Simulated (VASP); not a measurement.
# Si18N24O (a cell with a defect) in VASP: a series of runs

Si18N24O (a cell with a defect) is run at these levels: PBE; tasks: single point.

All numbers are computed with VASP 6.6.1; they aren't measurements. Logs are shortened: lines on timing, memory, paths and dates and some standing lists are left out, and cuts for length are marked.

## Step 1: The cell of the first run

The cell holds a defect, 43 atoms: a = 7.663 Å, b = 7.663 Å, c = 8.778 Å, α = 90.00°, β = 90.00°, γ = 120.00°.

## Step 2: Single point, PBE

The input, INCAR:

```
SYSTEM = Si18N24O
PREC = Accurate
ENCUT = 520
EDIFF = 1E-6
ISMEAR = -1
SIGMA = 0.01
LREAL = Auto
LASPH = .TRUE.
NELM = 120
ALGO = Normal
ISIF = 2
LWAVE = .FALSE.
LCHARG = .TRUE.
GGA = PE
LELF = .TRUE.
LVHAR = .TRUE.
NELECT = 200.0
NBANDS = 126
GGA_COMPAT = .FALSE.
ISYM = -1
```

The input, KPOINTS:

```
explicit points
1
Reciprocal
  0.25000000   0.25000000   0.25000000 1
```

The input, POSCAR:

```
Si18N24O
1.0
    7.6633883300      0.0000000000      0.0000000000
   -3.8316941700      6.6366889800      0.0000000000
    0.0000000000      0.0000000000      8.7784169900
Si N O
18 24 1
Direct
    0.2330944616      0.8304395485      0.2533839532
    0.4100486378      0.2373858418      0.0838797019
    0.8290347468      0.5996345485      0.0791401230
    0.1737958497      0.4062641790      0.2494323296
    0.5932024132      0.7665563379      0.2527614036
    0.7666604529      0.1747430087      0.0837297887
    0.1987784991      0.8333263796      0.5886136425
    0.3999144776      0.2366514394      0.4204232955
    0.8289838681      0.5877578431      0.4196836405
    0.1585755384      0.4290407474      0.5826820491
    0.5911749811      0.7735973488      0.5860448422
    0.7648477435      0.1748394423      0.4167496263
    0.2380241076      0.8360503282      0.9168238430
    0.4121066608      0.2455682351      0.7482915208
    0.8489881019      0.6317321804      0.7316594788
    0.1737958302      0.4075544309      0.9170942790
    0.5900320887      0.7688609509      0.9163453968
    0.7633002611      0.1833463951      0.7509183042
    0.3323997465      0.6681904205      0.2511785442
    0.6702844882      0.3379213651      0.0829927538
    0.9693510578      0.6728894504      0.2484385286
    0.3033028552      0.9758914452      0.0867570999
    0.6701823427      0.7030189322      0.0838186430
    0.3341065499      0.3072578821      0.2483871525
    0.0293914920      0.3304247052      0.0837916450
    0.6962631904      0.0282092472      0.2498387810
    0.3355066492      0.6846926251      0.5840003962
    0.6586844511      0.3295604188      0.4105740254
    0.9783998791      0.5787336142      0.5702177290
    0.2939609487      0.9749405192      0.4166506335
    0.6703552464      0.6981451163      0.4192606713
    0.3268536889      0.3129996006      0.5837928417
    0.0279209846      0.3171733686      0.4093792769
    0.7013557890      0.0368857122      0.5842621746
    0.3304940080      0.6691431546      0.9217672172
    0.6722384604      0.3508122811      0.7513143893
    0.9742866767      0.6821912272      0.9140291478
    0.3237062966      0.9848025152      0.7562845337
    0.6513555967      0.6905884868      0.7525987895
    0.3323922858      0.3057948031      0.9197412255
    0.0283245264      0.3255429035      0.7559155606
    0.6984760092      0.0318981348      0.9176992856
   -0.0093199565     -0.1321544527      0.6316812025
```

Potentials or basis: VASP PAW PBE potentials, release 64 (Si, N, O).

Started as:

```sh
$ cat potpaw_PBE.64/Si/POTCAR potpaw_PBE.64/N/POTCAR potpaw_PBE.64/O/POTCAR > POTCAR
$ mpirun -np 1 vasp_std > vasp.out
```

OUTCAR:

```text
SYSTEM = Si18N24O
   PREC = Accurate
   ENCUT = 520
   EDIFF = 1E-6
   ISMEAR = -1
   LREAL = Auto
   LASPH = .TRUE.
   NELM = 120
   ISIF = 2
   GGA = PE
   NELECT = 200.0
   ISYM = -1

 ion  position               nearest neighbor table
   1  0.233  0.830  0.253-  30 1.73  19 1.75  22 1.75  21 1.76  13 2.95   7 2.96   5 3.03   4 3.05
                             9 3.07   8 3.08   2 3.09   3 3.10
   2  0.410  0.237  0.084-  40 1.74  24 1.74  20 1.74  22 1.75  14 2.95   8 2.96   6 3.00   3 3.02
                            13 3.05   4 3.07  16 3.08   1 3.09
   3  0.829  0.600  0.079-  37 1.74  20 1.75  23 1.75  21 1.75   9 2.99   2 3.02   6 3.05  15 3.06
                            17 3.07  13 3.08   5 3.09   1 3.10
   4  0.174  0.406  0.249-  33 1.71  24 1.74  25 1.74  19 1.75  16 2.92  10 2.94   5 3.01   8 3.03
                             1 3.05   2 3.07   6 3.08  12 3.09
   5  0.593  0.767  0.253-  19 1.75  26 1.75  31 1.75  23 1.75  11 2.93  17 2.95   4 3.01   1 3.03
                            12 3.08   3 3.09   6 3.10   9 3.12
   6  0.767  0.175  0.084-  42 1.74  20 1.74  26 1.75  25 1.75  18 2.92  12 2.92   2 3.00   3 3.05
                            17 3.08   4 3.08  16 3.08   5 3.10
   7  0.199  0.833  0.589-  43 1.78  30 1.79  38 1.82  29 1.84  27 1.89  15 2.65  13 2.90   9 2.90
                             1 2.96  10 2.96   8 3.06  14 3.07
   8  0.400  0.237  0.420-  28 1.74  32 1.74  30 1.75  24 1.76  14 2.88   2 2.96   4 3.03   9 3.03
                             7 3.06  12 3.06   1 3.08
   9  0.829  0.588  0.420-  28 1.74  21 1.77  29 1.77  31 1.79  15 2.75   7 2.90  12 2.95   3 2.99
[... 14 lines left out ...]
                            13 3.07   2 3.08   6 3.08  18 3.09
  17  0.590  0.769  0.916-  39 1.71  35 1.74  42 1.75  23 1.76  11 2.90   5 2.95  13 2.99  16 3.00
                             3 3.07   6 3.08  18 3.12  15 3.12
  18  0.763  0.183  0.751-  36 1.74  34 1.76  41 1.76  42 1.78   6 2.92  12 2.93  14 2.96  10 3.03
                            11 3.09  16 3.09  17 3.12
  19  0.332  0.668  0.251-   5 1.75   4 1.75   1 1.75
  20  0.670  0.338  0.083-   6 1.74   2 1.74   3 1.75
  21  0.969  0.673  0.248-   3 1.75   1 1.76   9 1.77
  22  0.303  0.976  0.087-   2 1.75   1 1.75  13 1.76
  23  0.670  0.703  0.084-   5 1.75   3 1.75  17 1.76
  24  0.334  0.307  0.248-   4 1.74   2 1.74   8 1.76
  25  0.029  0.330  0.084-   4 1.74  16 1.75   6 1.75
  26  0.696  0.028  0.250-   5 1.75   6 1.75  12 1.76
  27  0.336  0.685  0.584-  11 1.72  10 1.74   7 1.89
  28  0.659  0.330  0.411-   8 1.74  12 1.74   9 1.74
  29  0.978  0.579  0.570-   9 1.77   7 1.84  15 1.89  10 2.20
  30  0.294  0.975  0.417-   1 1.73   8 1.75   7 1.79
  31  0.670  0.698  0.419-   5 1.75  11 1.79   9 1.79
  32  0.327  0.313  0.584-   8 1.74  14 1.77  10 1.90
  33  0.028  0.317  0.409-   4 1.71  12 1.75  10 1.79
  34  0.701  0.037  0.584-  12 1.73  11 1.76  18 1.76
  35  0.330  0.669  0.922-  17 1.74  13 1.75  16 1.75
  36  0.672  0.351  0.751-  14 1.74  18 1.74  15 1.89
  37  0.974  0.682  0.914-   3 1.74  13 1.76  15 1.81
[... 157 lines left out ...]
   EMIN   =  10.00;   EMAX   =-10.00  energy-range for DOS
   EFERMI =   0.00;   METHOD = LEGACY
   ISMEAR =    -1;   SIGMA  =   0.01  broadening in eV -4-tet -1-fermi 0-gaus
   EFERMI_NEDOS =   21; number of points for ismear=-14 and -15
   IALGO  =     38    algorithm
   IMIX   =      4    mixing-type and parameters
     AMIX     =   0.40;   BMIX     =  1.00
     AMIX_MAG =   1.60;   BMIX_MAG =  1.00
  volume/ion in A,a.u.               =      10.38        70.07
  Fermi-wavevector in a.u.,A,eV,Ry     =   1.252628  2.367123 21.348575  1.569076
  Thomas-Fermi vector in A             =   2.386519
   LORBIT       =      0    0 simple, 1 ext, 2 COOP (PROOUT), +10 PAW based schemes
   GGA     = PE    functional components
   LHFCALC =     F    Hartree Fock is set to
   AEXX    =    0.0000 exact exchange contribution
   IVDW    =     0    specifies the selected vdW correction
   LEPSILON=     F    determine dielectric tensor
   LRPA    =     F    only Hartree local field effects (RPA)
 non-spin polarized calculation
  energy-cutoff  :      520.00
  volume of cell :      446.47
 maximum number of plane-waves:     12026
 NGX is ok and might be reduce to    56
   NGX = 29   NGY = 29   NGZ = 33

 number of electron     200.0000002 magnetization

 Free energy of the ion-electron system (eV)
  ---------------------------------------------------
  ext. energy  EPLUGINS =         0.00000000
  ---------------------------------------------------
  free energy    TOTEN  =      -331.25942695 eV

  energy without entropy =     -331.25942695  energy(sigma->0) =     -331.25942695

 E-fermi :   7.4297     XC(G=0): -10.9203

 val. band max:        7.1585015826   @ k =   0.2500   0.2500   0.2500
 cond. band min:      11.0760907812   @ k =   0.2500   0.2500   0.2500
 fundamental gap:      3.9175891986
 Fermi energy:         7.4297267262

 k-point     1 :       0.2500    0.2500    0.2500
  band No.  band energies     occupation
      1     -11.5999      2.00000
      2     -10.9410      2.00000
      3     -10.5618      2.00000
      4     -10.3271      2.00000
      5     -10.1879      2.00000
      6      -9.9117      2.00000
[... 104 lines left out ...]
    111      12.4661      0.00000
    112      12.5445      0.00000
 [bands above 112 left out]

------------------------ aborting loop because EDIFF is reached ----------------------------------------

  FORCE on cell =-STRESS in cart. coord.  units (eV):
  Direction    XX          YY          ZZ          XY          YZ          ZX
  --------------------------------------------------------------------------------------
  -------------------------------------------------------------------------------------
  Total       19.1743037     20.0701756     20.0347821      6.1374012      4.9688484      0.0486986
  in kB       68.8084349     72.0233385     71.8963265     22.0245272     17.8310872      0.1747586
  external PRESSURE =      70.9093666 kB  Pullay stress =       0.0000000 kB

 VOLUME and BASIS-vectors are now :
 -----------------------------------------------------------------------------
  energy-cutoff  :      520.00
  volume of cell :      446.47
      direct lattice vectors                 reciprocal lattice vectors
     7.663388330  0.000000000  0.000000000     0.130490582  0.075338772  0.000000000
    -3.831694170  6.636688980  0.000000000     0.000000000  0.150677545  0.000000000
     0.000000000  0.000000000  8.778416990     0.000000000  0.000000000  0.113915755

 POSITION                                       TOTAL-FORCE (eV/Angst)
 -----------------------------------------------------------------------------------
     -1.39570      5.51137      2.22431        -0.014759     -0.039111      0.007821
      2.23277      1.57546      0.73633        -0.003427     -0.013384     -0.008518
      4.05560      3.97959      0.69473         0.006926     -0.020998     -0.081971
     -0.22481      2.69625      2.18962         0.001796     -0.003151     -0.017530
      1.60873      5.08740      2.21884         0.039276     -0.008583     -0.003020
      5.20566      1.15972      0.73501         0.005982     -0.001756     -0.010384
[... 35 lines left out ...]
      5.23047      0.21170      8.05595         0.034429      0.012393     -0.011399
      4.26665      5.75962      5.54516         0.063520      0.292504      0.724562
 -----------------------------------------------------------------------------------
    total drift:                                0.009021      0.012717      0.000245

  FREE ENERGIE OF THE ION-ELECTRON SYSTEM (eV)
  ---------------------------------------------------
  free  energy   TOTEN  =      -331.2594269519 eV

  energy  without entropy=     -331.2594269519  energy(sigma->0) =     -331.25942695
```

OSZICAR:

```text
N       E                     dE             d eps       ncg     rms          rms(c)
DAV:   1     0.100315077701E+04    0.10032E+04   -0.10050E+05   252   0.148E+03
DAV:   2    -0.297194397077E+03   -0.13003E+04   -0.12638E+04   322   0.310E+02
DAV:   3    -0.380885852855E+03   -0.83691E+02   -0.83150E+02   296   0.837E+01
DAV:   4    -0.382771706582E+03   -0.18859E+01   -0.18792E+01   328   0.127E+01
DAV:   5    -0.382808241350E+03   -0.36535E-01   -0.36490E-01   304   0.180E+00    0.502E+01
DAV:   6    -0.331511913644E+03    0.51296E+02   -0.21095E+02   288   0.347E+01    0.220E+01
DAV:   7    -0.331410320626E+03    0.10159E+00   -0.91384E+00   328   0.799E+00    0.107E+01
DAV:   8    -0.331256473684E+03    0.15385E+00   -0.55148E-01   304   0.235E+00    0.379E+00
DAV:   9    -0.331251692515E+03    0.47812E-02   -0.12097E-01   304   0.131E+00    0.548E-01
DAV:  10    -0.331256223195E+03   -0.45307E-02   -0.23480E-02   312   0.483E-01    0.431E-01
DAV:  11    -0.331258370756E+03   -0.21476E-02   -0.44312E-03   280   0.219E-01    0.205E-01
DAV:  12    -0.331259274109E+03   -0.90335E-03   -0.13565E-03   304   0.132E-01    0.470E-02
DAV:  13    -0.331259378391E+03   -0.10428E-03   -0.33909E-04   312   0.600E-02    0.213E-02
DAV:  14    -0.331259407074E+03   -0.28683E-04   -0.47817E-05   288   0.239E-02    0.107E-02
DAV:  15    -0.331259420112E+03   -0.13037E-04   -0.13084E-05   312   0.118E-02    0.585E-03
DAV:  16    -0.331259426714E+03   -0.66020E-05   -0.75713E-06   256   0.750E-03    0.277E-03
DAV:  17    -0.331259426952E+03   -0.23829E-06   -0.67053E-07   208   0.272E-03
   1 F= -.33125943E+03 E0= -.33125943E+03  d E =-.935292E-12
```

Run time: 3.4 min. Hardware: 1 thread of Intel Xeon Platinum 8259CL at 2.50GHz (Skylake/Cascade Lake), shared host; peak memory 0.53 GiB.

What came out:

```yaml
Free_energy: -331.2594 eV
Largest_force: 0.784 eV/Å
```

Forces in eV/Å, atoms in the order of the input:
```
Si  -0.015 -0.039  0.008
Si  -0.003 -0.013 -0.009
Si   0.007 -0.021 -0.082
Si   0.002 -0.003 -0.018
Si   0.039 -0.009 -0.003
Si   0.006 -0.002 -0.010
Si  -0.023  0.063  0.046
Si  -0.036 -0.080 -0.031
Si  -0.020 -0.291 -0.228
Si   0.101 -0.063 -0.027
Si  -0.038 -0.013  0.026
Si   0.045 -0.067 -0.008
Si   0.017  0.021  0.018
Si   0.056  0.033  0.020
Si  -0.060  0.183 -0.015
Si  -0.007  0.013 -0.020
Si  -0.021  0.018  0.007
Si  -0.020  0.029 -0.016
N    0.025 -0.009  0.032
N   -0.007 -0.017 -0.024
N    0.017 -0.085 -0.081
N   -0.001 -0.006  0.034
N    0.009 -0.013 -0.012
N   -0.006  0.004 -0.004
N    0.000  0.003 -0.009
N    0.031 -0.028 -0.011
N   -0.062 -0.019 -0.007
N   -0.025 -0.164 -0.077
N   -0.206  0.120 -0.222
N   -0.126 -0.051  0.020
N    0.115  0.037  0.044
N    0.018 -0.006 -0.009
N    0.006 -0.016 -0.004
N    0.008 -0.028 -0.003
N   -0.010  0.004  0.034
N    0.016  0.096 -0.037
N    0.020  0.027 -0.024
N    0.209  0.067  0.045
N   -0.093 -0.050  0.003
N   -0.021 -0.016 -0.009
N   -0.048  0.085 -0.051
N    0.034  0.012 -0.011
O    0.064  0.293  0.725
```

Caveat: the cell carries a net charge on a neutralising background, which shifts energy and pressure; the cell is charged against a uniform background, so pressure and absolute levels hang on convention.

## Step 3: Single point, PBE

The input, INCAR:

```
  PREC = Accurate
  ENCUT = 520
  EDIFF = 1E-6
  ISMEAR = -1
  SIGMA = 0.01
  LREAL = Auto
  LASPH = T
  NELM = 120
  ALGO = Normal
  ISIF = 2
  LWAVE = F
  LCHARG = F
  GGA = PE
  NELECT = 200.0
  NBANDS = 126
  GGA_COMPAT = F
  ISYM = -1
```

KPOINTS is that of step 2.

The input, POSCAR:

```
Si18N24O
1.0
    7.6633883300      0.0000000000      0.0000000000
   -3.8316941700      6.6366889800      0.0000000000
    0.0000000000      0.0000000000      8.7784169900
Si N O
18 24 1
Direct
    0.2377767625      0.8361175304      0.2509755463
    0.4096203095      0.2372690667      0.0840331464
    0.8286624121      0.5994585571      0.0890507937
    0.1734695804      0.4076407691      0.2507438417
    0.5897096459      0.7689408100      0.2514435123
    0.7663999943      0.1747176948      0.0842223605
    0.1981320315      0.8335374788      0.5788975399
    0.4120932647      0.2456205202      0.4195192600
    0.8488302872      0.6324745687      0.4364016889
    0.1589086670      0.4285691266      0.5851048094
    0.5905330902      0.7735085998      0.5817125122
    0.7629739085      0.1835617133      0.4170486551
    0.2326440989      0.8302646119      0.9143011786
    0.3994222719      0.2363252225      0.7475871797
    0.8281810249      0.5870253995      0.7488289754
    0.1735486629      0.4063658864      0.9183143167
    0.5930785344      0.7665478999      0.9149983430
    0.7646565041      0.1746075496      0.7511413513
    0.3301113102      0.6691455654      0.2457923795
    0.6698172147      0.3377131288      0.0850849306
    0.9739950162      0.6822212121      0.2539436213
    0.3029711245      0.9757596023      0.0809223350
    0.6698558601      0.7028962807      0.0840970531
    0.3317522287      0.3055620063      0.2481298169
    0.0291128963      0.3305377134      0.0839685562
    0.6986082152      0.0320581544      0.2501595678
    0.3347806021      0.6844822793      0.5837173155
    0.6720992120      0.3511110747      0.4167884716
    0.9772834823      0.5795890107      0.5982824701
    0.3246776255      0.9851067331      0.4114026486
    0.6505624619      0.6903496629      0.4153150852
    0.3266668603      0.3128608266      0.5840185088
    0.0280767765      0.3261709275      0.4120681444
    0.7010478156      0.0368026889      0.5835521377
    0.3323292274      0.6682743479      0.9163190823
    0.6580934225      0.3289861867      0.7577082528
    0.9689249132      0.6723806123      0.9198075244
    0.2929416423      0.9746846687      0.7511121889
    0.6704653121      0.6984080486      0.7485078469
    0.3339239199      0.3073707396      0.9194596257
    0.0277603990      0.3170192255      0.7582812491
    0.6960969096      0.0281259225      0.9180102756
   -0.0084364967     -0.1308019711      0.5340538055
```

Potentials or basis: VASP PAW PBE potentials, release 64 (Si, N, O).

Started as:

```sh
$ cat potpaw_PBE.64/Si/POTCAR potpaw_PBE.64/N/POTCAR potpaw_PBE.64/O/POTCAR > POTCAR
$ mpirun -np 1 vasp_std > vasp.out
```

It took 3.3 min on 1 thread of Intel Xeon Platinum 8259CL at 2.50GHz (Skylake/Cascade Lake), shared host; peak memory 0.54 GiB.

The run converged. Its results:

```yaml
Free_energy: -331.2854 eV
Largest_force: 0.766 eV/Å
```

Forces in eV/Å, atoms in the order of the input:
```
Si   0.019  0.017 -0.015
Si  -0.002 -0.013  0.006
Si   0.005 -0.024  0.081
Si  -0.009  0.013  0.021
Si  -0.020  0.015 -0.003
Si   0.006 -0.001  0.010
Si  -0.021  0.061 -0.042
Si   0.056  0.032 -0.022
Si  -0.058  0.172  0.012
Si   0.105 -0.067  0.023
Si  -0.038 -0.014 -0.023
Si  -0.019  0.027  0.017
Si  -0.015 -0.037 -0.009
Si  -0.034 -0.078  0.028
Si  -0.022 -0.280  0.222
Si   0.004  0.000  0.016
Si   0.034 -0.006  0.003
Si   0.042 -0.065  0.007
N   -0.008  0.005 -0.032
N   -0.007 -0.017  0.025
N    0.020  0.024  0.023
N    0.000 -0.007 -0.033
N    0.009 -0.013  0.013
N   -0.020 -0.015  0.010
N    0.000  0.005  0.009
N    0.036  0.011  0.011
N   -0.063 -0.021  0.008
N    0.016  0.095  0.035
N   -0.208  0.121  0.215
N    0.208  0.066 -0.044
N   -0.088 -0.047 -0.002
N    0.019 -0.006  0.008
N   -0.046  0.084  0.052
N    0.009 -0.026  0.003
N    0.024 -0.009 -0.032
N   -0.025 -0.159  0.074
N    0.015 -0.084  0.079
N   -0.124 -0.050 -0.020
N    0.109  0.037 -0.041
N   -0.007  0.002  0.004
N    0.004 -0.012  0.001
N    0.032 -0.026  0.011
O    0.064  0.291 -0.706
```

Levels at points of the mesh, in eV from the Fermi level:
```csv
k point,band 98,band 99,band 100,band 101,band 102,band 103
"(0.25, 0.25, 0.25)",-0.98,-0.79,-0.24,3.68,3.89,4.20
```

Caveat: the cell carries a net charge on a neutralising background, which shifts energy and pressure; the cell is charged against a uniform background, so pressure and absolute levels hang on convention.

[end of part 1 of 3]
